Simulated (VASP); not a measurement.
Set up this calculation in VASP 6.6.1, as the native input.

* Task: relaxation of cell and atoms
* Functional: PBE
* Dispersion: D3(BJ)
* Potentials or basis: VASP PAW PBE potentials, release 64 (Ti_sv, C)
* Cutoff: 600 eV
* k mesh: 16 × 16 × 16
* Occupations: gaussian, width 0.1 eV
* Spin: no spin polarisation
* Dipole correction: no
* Further INCAR settings: ALGO = Normal; EDIFF = 1e-07; IBRION = 2; EDIFFG = -0.002; NSW = 100; ISIF = 3

The structure of TiC lies in POSCAR:

```
TiC
1.0
    0.0000000000      2.1657188400      2.1657188400
    2.1657188400      0.0000000000      2.1657188400
    2.1657188400      2.1657188400      0.0000000000
Ti C
1 1
Direct
    0.0000000000      0.0000000000      0.0000000000
    0.5000000000      0.5000000000      0.5000000000
```

The input as run:

INCAR

```
SYSTEM = TiC
PREC = Accurate
ENCUT = 600
EDIFF = 1E-7
ISMEAR = 0
SIGMA = 0.1
LREAL = .False.
LASPH = .True.
NELM = 120
ALGO = Normal
ISIF = 3
LWAVE = .False.
LCHARG = .False.
GGA = PE
IVDW = 12
IBRION = 2
NSW = 100
EDIFFG = -0.002
GGA_COMPAT = .False.
NELMIN = 4
```

KPOINTS

```
Automatic mesh
0
Gamma
  16 16 16
  0 0 0
```

Potentials or basis: VASP PAW PBE potentials, release 64 (Ti_sv, C).

The run is started by

```bash
$ cat potpaw_PBE.64/Ti_sv/POTCAR potpaw_PBE.64/C/POTCAR > POTCAR
$ mpirun -np 1 vasp_std > vasp.out
```

It gave:

The relaxed volume is 9.88 Å³/atom. The relaxed cell is a = 3.035 Å, b = 3.035 Å, c = 3.035 Å, α = 60.00°, β = 60.00°, γ = 60.00°, the space group after relaxing (to 0.1 Å) is Fm-3m (No. 225) and the energy gained by relaxing is 6.2 meV/atom. The ionic steps are 6. The pressure after relaxing is 0.0 GPa, the band gap on the k mesh is zero (bands 8 and 9 overlap by 1.11 eV) and the dispersion energy per atom is -0.458 eV.

Run time: 110 s on 1 thread of Intel Xeon 8481C, with other jobs on the host, peak memory 0.19 GiB.
